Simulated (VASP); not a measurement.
A run of VASP 6.6.1:

INCAR

```
ALGO = Normal
DIPOL = 0.5 0.5 0.500
EDIFF = 1E-6
EDIFFG = -0.02
ENCUT = 520
GGA = PS
IBRION = 2
IDIPOL = 3
ISIF = 2
ISMEAR = 0
KPAR = 4
LASPH = T
LCHARG = F
LDIPOL = T
LREAL = F
LWAVE = F
NELM = 80
NSW = 80
PREC = Accurate
SIGMA = 0.1
```

File KPOINTS:

```
k-points
0
Gamma
  11 11 1
```

POSCAR

```
TiC
1.0
    3.0358609370      0.0000000000      0.0000000000
    0.0000000000      3.0358609370      0.0000000000
    0.0000000000      0.0000000000     27.8800671317
Ti C
7 7
Direct
    0.5000000000      0.5000000000      0.2690093953
    0.0000000000      0.0000000000      0.3460062635
    0.5000000000      0.5000000000      0.4230031318
    0.0000000000      0.0000000000      0.5000000000
    0.5000000000      0.5000000000      0.5769968682
    0.0000000000      0.0000000000      0.6539937365
    0.5000000000      0.5000000000      0.7309906047
    0.0000000000      0.0000000000      0.2690093953
    0.5000000000      0.5000000000      0.3460062635
    0.0000000000      0.0000000000      0.4230031318
    0.5000000000      0.5000000000      0.5000000000
    0.0000000000      0.0000000000      0.5769968682
    0.5000000000      0.5000000000      0.6539937365
    0.0000000000      0.0000000000      0.7309906047
```

Potentials or basis: VASP PAW PBE potentials, release 64 (Ti_sv, C).

The run is started by

```console
$ cat potpaw_PBE.64/Ti_sv/POTCAR potpaw_PBE.64/C/POTCAR > POTCAR
$ mpirun -np 4 vasp_std > vasp.out
```

Hardware: 4 MPI ranks on Intel(R) Xeon(R) Platinum 8259CL CPU @ 2.50GHz (Skylake/Cascade Lake), with other jobs on the host.

**Question.** How long does it take, and how much memory?

**Answer.** Run time: 9.2 min on 4 MPI ranks on Intel(R) Xeon(R) Platinum 8259CL CPU @ 2.50GHz (Skylake/Cascade Lake) (shared host), peak memory 0.53 GiB a rank. Counts: scf iterations 74, k points 21, ion steps 6.
